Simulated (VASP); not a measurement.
CdSiP2:

```
Cd Si P
1.0
    -2.86225    2.86225    5.28974
     2.86225   -2.86225    5.28974
     2.86225    2.86225   -5.28974
Cd Si P
2 2 4
Direct
  0.75000 0.25000 0.50000
  0.00000 0.00000 0.00000
  0.50000 0.50000 0.00000
  0.25000 0.75000 0.50000
  0.87500 0.82939 0.45439
  0.17061 0.62500 0.04561
  0.37500 0.42061 0.54561
  0.57939 0.12500 0.95439
```

```yaml
Program: VASP 6.6.1
Task: relaxation of cell and atoms
Functional: PBEsol
Potentials_or_basis: VASP PAW PBE potentials, release 64 (Cd, Si, P)
Cutoff: 500 eV
k_mesh: 6 × 6 × 6
Occupations: fermi-dirac, width 0.02 eV
Spin: no spin polarisation
```

At the start: pressure -2.5 GPa; volume 21.67 Å³/atom.

Question: Where does the relaxation end?

Answer: Over 9 steps the energy falls by 6.0 meV/atom and the volume is 20.97 Å³/atom (-3.2 %); space group I-42d (No. 122, to 0.1 Å) before and after.

Step by step:
```tsv
step	energy change (eV)	largest force (eV/Å)	pressure (GPa)	volume (Å³)
1	0.0000	0.0900	-2.49	173.34
2	-0.0339	0.1274	1.45	165.04
3	-0.0455	0.1150	0.04	167.74
4	-0.0474	0.0557	0.03	167.72
5	-0.0480	0.0037	0.01	167.69
6	-0.0481	0.0026	-0.01	167.74
7	-0.0482	0.0010	-0.05	167.82
8	-0.0482	0.0026	0.05	167.64
9	-0.0482	0.0009	0.00	167.73
```

Final structure:
```
Cd Si P
1.0
    -2.82542    2.82542    5.25271
     2.82542   -2.82542    5.25271
     2.82542    2.82542   -5.25271
Cd Si P
2 2 4
Direct
  0.75000 0.25000 0.50000
  0.00000 0.00000 0.00000
  0.50000 0.50000 0.00000
  0.25000 0.75000 0.50000
  0.87500 0.83173 0.45673
  0.16827 0.62500 0.04327
  0.37500 0.41827 0.54327
  0.58173 0.12500 0.95673
```

Caveat: the PAW data sets were made with another functional, which shifts forces and pressure a little.

Run time: the PBEsol cell relaxation behind this (8 atoms in its input) took 22 min of wall time on one MPI rank of virtual AMD Turin. The command was `mpirun -np 1 vasp_std > vasp.out`. The host was shared with other jobs, which can slow a run.
